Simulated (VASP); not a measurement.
# GaAs (F-43m) in VASP: single point with PBE

Aim: the single point of GaAs with PBE.

All numbers are computed with VASP 6.6.1; they aren't measurements. Logs are shortened: lines on timing, memory, paths and dates and some standing lists are left out, and cuts for length are marked.

## 1. The cell of the first run

Symmetry: F-43m, No. 216, cubic system. Conventional cell: a = 5.750 Å, b = 5.750 Å, c = 5.750 Å, α = 90.00°, β = 90.00°, γ = 90.00°. Within 3.3 Å of Ga (site symmetry -43m) lie 4 As at 2.49 Å. Within 3.3 Å of As (site symmetry -43m) lie 4 Ga at 2.49 Å.

## 2. Single point, PBE

INCAR

```
PREC     = Accurate       # precision mode
ENCUT    = 500            # plane-wave cutoff, eV
EDIFF    = 1E-6           # SCF threshold, eV
ISMEAR   = 0              # smearing method
SIGMA    = 0.01           # smearing width, eV
LREAL    = F              # projectors in reciprocal space
LASPH    = T              # aspherical terms in the spheres
NELM     = 120            # most SCF steps
ALGO     = Normal         # electronic algorithm
ISIF     = 2              # what is computed and relaxed
LWAVE    = F              # write WAVECAR
LCHARG   = F              # write CHGCAR
GGA      = PE             # functional
NBANDS   = 46             # bands
GGA_COMPAT= F
```

KPOINTS

```
regular mesh
0
Gamma
  3 3 3
```

POSCAR

```
GaAs
1.0
    5.7500000000      0.0000000000      0.0000000000
    0.0000000000      5.7500000000      0.0000000000
    0.0000000000      0.0000000000      5.7500000000
Ga As
4 4
Direct
    0.0000000000      0.0000000000      0.0000000000
    0.0000000000      0.5000000000      0.5000000000
    0.5000000000      0.0000000000      0.5000000000
    0.5000000000      0.5000000000      0.0000000000
    0.2500000000      0.2500000000      0.2500000000
    0.2500000000      0.7500000000      0.7500000000
    0.7500000000      0.2500000000      0.7500000000
    0.7500000000      0.7500000000      0.2500000000
```

Potentials or basis: VASP PAW PBE potentials, release 64 (Ga_d, As).

Launch:

```
$ cat potpaw_PBE.64/Ga_d/POTCAR potpaw_PBE.64/As/POTCAR > POTCAR
$ mpirun -np 1 vasp_std > vasp.out
```

OUTCAR:

```text
PREC = Accurate
   ENCUT = 500
   EDIFF = 1E-6
   ISMEAR = 0
   LREAL = F
   LASPH = T
   NELM = 120
   ISIF = 2
   GGA = PE

 ion  position               nearest neighbor table
   1  0.000  0.000  0.000-   5 2.49   6 2.49   7 2.49   8 2.49
   2  0.000  0.500  0.500-   5 2.49   6 2.49   7 2.49   8 2.49
   3  0.500  0.000  0.500-   5 2.49   6 2.49   7 2.49   8 2.49
   4  0.500  0.500  0.000-   5 2.49   6 2.49   7 2.49   8 2.49
   5  0.250  0.250  0.250-   1 2.49   2 2.49   3 2.49   4 2.49
   6  0.250  0.750  0.750-   1 2.49   2 2.49   3 2.49   4 2.49
   7  0.750  0.250  0.750-   1 2.49   2 2.49   3 2.49   4 2.49
   8  0.750  0.750  0.250-   1 2.49   2 2.49   3 2.49   4 2.49

  LATTYP: Found a simple cubic cell.
 ALAT       =     5.7500000000

  Lattice vectors:

 A1 = (   5.7500000000,   0.0000000000,   0.0000000000)
 A2 = (   0.0000000000,   5.7500000000,   0.0000000000)
 A3 = (   0.0000000000,   0.0000000000,   5.7500000000)

Analysis of symmetry for initial positions (statically):
=====================================================================
 Subroutine PRICEL returns following result:

  LATTYP: Found a face centered cubic cell.
 ALAT       =     5.7500000000

  Lattice vectors:

 A1 = (   2.8750000000,  -2.8750000000,   0.0000000000)
 A2 = (   2.8750000000,   0.0000000000,   2.8750000000)
 A3 = (   0.0000000000,  -2.8750000000,   2.8750000000)

   4 primitive cells build up your supercell.

 Routine SETGRP: Setting up the symmetry group for a
 simple cubic supercell.

 Subroutine GETGRP returns: Found 24 space group operations
 (whereof 24 operations were pure point group operations)
 out of a pool of 48 trial point group operations.

The static configuration has the point symmetry T_d .

Analysis of symmetry for dynamics (positions and initial velocities):
=====================================================================
 Subroutine PRICEL returns following result:

  LATTYP: Found a face centered cubic cell.
 ALAT       =     5.7500000000

  Lattice vectors:

 A1 = (   2.8750000000,  -2.8750000000,   0.0000000000)
 A2 = (   2.8750000000,   0.0000000000,   2.8750000000)
 A3 = (   0.0000000000,  -2.8750000000,   2.8750000000)

   4 primitive cells build up your supercell.

 Routine SETGRP: Setting up the symmetry group for a
 simple cubic supercell.

 Subroutine GETGRP returns: Found 24 space group operations
[... 84 lines left out ...]
   EDIFFG = 0.1E-04   stopping-criterion for IOM
   NSW    =      0    number of steps for IOM
   IBRION =     -1    ionic relax: 0-MD 1-quasi-New 2-CG
   NFREE  =      0    steps in history (QN), initial steepest desc. (CG)
   ISIF   =      2    stress and relaxation
   ISYM   =      2    0-nonsym 1-usesym 2-fastsym
   POTIM  = 0.5000    time-step for ionic-motion
   TEBEG  =    0.0;   TEEND  =   0.0 temperature during run
   PSTRESS=    0.0 pullay stress
   NELECT =      72.0000    total number of electrons
   NUPDOWN=      -1.0000    fix difference up-down
   EMIN   =  10.00;   EMAX   =-10.00  energy-range for DOS
   EFERMI =   0.00;   METHOD = LEGACY
   ISMEAR =     0;   SIGMA  =   0.01  broadening in eV -4-tet -1-fermi 0-gaus
   EFERMI_NEDOS =   21; number of points for ismear=-14 and -15
   IALGO  =     38    algorithm
   IMIX   =      4    mixing-type and parameters
     AMIX     =   0.40;   BMIX     =  1.00
     AMIX_MAG =   1.60;   BMIX_MAG =  1.00
  volume/ion in A,a.u.               =      23.76       160.37
  Fermi-wavevector in a.u.,A,eV,Ry     =   1.184453  2.238292 19.088005  1.402929
  Thomas-Fermi vector in A             =   2.320667
   LORBIT       =      0    0 simple, 1 ext, 2 COOP (PROOUT), +10 PAW based schemes
   GGA     = PE    functional components
   LHFCALC =     F    Hartree Fock is set to
   AEXX    =    0.0000 exact exchange contribution
   IVDW    =     0    specifies the selected vdW correction
   LEPSILON=     F    determine dielectric tensor
   LRPA    =     F    only Hartree local field effects (RPA)
 non-spin polarized calculation
 Gauss-broadening in eV      SIGMA  =   0.01
  energy-cutoff  :      500.00
  volume of cell :      190.11
 maximum number of plane-waves:      4853
 NGX is ok and might be reduce to    42

 number of electron      72.0000082 magnetization

 Free energy of the ion-electron system (eV)
  ---------------------------------------------------
  ext. energy  EPLUGINS =         0.00000000
  ---------------------------------------------------
  free energy    TOTEN  =       -32.98046576 eV

  energy without entropy =      -32.98046576  energy(sigma->0) =      -32.98046576

 E-fermi :   3.5779     XC(G=0):  -9.3561

 val. band max:        3.4796674375   @ k =   0.0000   0.0000   0.0000
 cond. band min:       3.6211663357   @ k =   0.0000   0.0000   0.0000
 fundamental gap:      0.1414988982
 Fermi energy:         3.5779211073

 k-point     1 :       0.0000    0.0000    0.0000
  band No.  band energies     occupation
      1     -11.3537      2.00000
      2     -11.3537      2.00000
      3     -11.3537      2.00000
      4     -11.2617      2.00000
      5     -11.2617      2.00000
      6     -11.2617      2.00000
[... 185 lines left out ...]
     45       8.1259      0.00000
     46       9.1626      0.00000

------------------------ aborting loop because EDIFF is reached ----------------------------------------

  FORCE on cell =-STRESS in cart. coord.  units (eV):
  Direction    XX          YY          ZZ          XY          YZ          ZX
  --------------------------------------------------------------------------------------
  -------------------------------------------------------------------------------------
  Total       -0.1004325     -0.1004325     -0.1004325      0.0000000      0.0000000     -0.0000000
  in kB       -0.8464111     -0.8464111     -0.8464111      0.0000000      0.0000000     -0.0000000
  external PRESSURE =      -0.8464111 kB  Pullay stress =       0.0000000 kB

 VOLUME and BASIS-vectors are now :
 -----------------------------------------------------------------------------
  energy-cutoff  :      500.00
  volume of cell :      190.11
      direct lattice vectors                 reciprocal lattice vectors
     5.750000000  0.000000000  0.000000000     0.173913043  0.000000000  0.000000000
     0.000000000  5.750000000  0.000000000     0.000000000  0.173913043  0.000000000
     0.000000000  0.000000000  5.750000000     0.000000000  0.000000000  0.173913043

 POSITION                                       TOTAL-FORCE (eV/Angst)
 -----------------------------------------------------------------------------------
      0.00000      0.00000      0.00000         0.000000      0.000000      0.000000
      0.00000      2.87500      2.87500        -0.000000     -0.000000      0.000000
      2.87500      0.00000      2.87500        -0.000000     -0.000000     -0.000000
      2.87500      2.87500      0.00000         0.000000      0.000000      0.000000
      1.43750      1.43750      1.43750         0.000000      0.000000     -0.000000
      1.43750      4.31250      4.31250         0.000000     -0.000000     -0.000000
      4.31250      1.43750      4.31250        -0.000000     -0.000000     -0.000000
      4.31250      4.31250      1.43750        -0.000000     -0.000000     -0.000000
 -----------------------------------------------------------------------------------
    total drift:                                0.000000     -0.000000     -0.000000

  FREE ENERGIE OF THE ION-ELECTRON SYSTEM (eV)
  ---------------------------------------------------
  free  energy   TOTEN  =       -32.9804657599 eV

  energy  without entropy=      -32.9804657599  energy(sigma->0) =      -32.98046576
```

It took 54 s on 1 thread of Intel Xeon (Emerald Rapids), shared host; peak memory 0.26 GiB.

What came out:

```yaml
Free_energy: -32.9805 eV
Pressure: -0.1 GPa
Band_gap_on_the_k_mesh: 0.14 eV
```

Levels at points of the mesh, in eV from the valence-band top:
| k point | band 33 | band 34 | band 35 | band 36 | band 37 | band 38 | band 39 | band 40 |
| --- | --- | --- | --- | --- | --- | --- | --- | --- |
| (0.00, 0.00, 0.00) | -2.51 | 0.00 | 0.00 | 0.00 | 0.14 | 1.55 | 1.55 | 1.55 |

Caveat: semilocal functionals underestimate gaps, and a narrow one can read as zero.
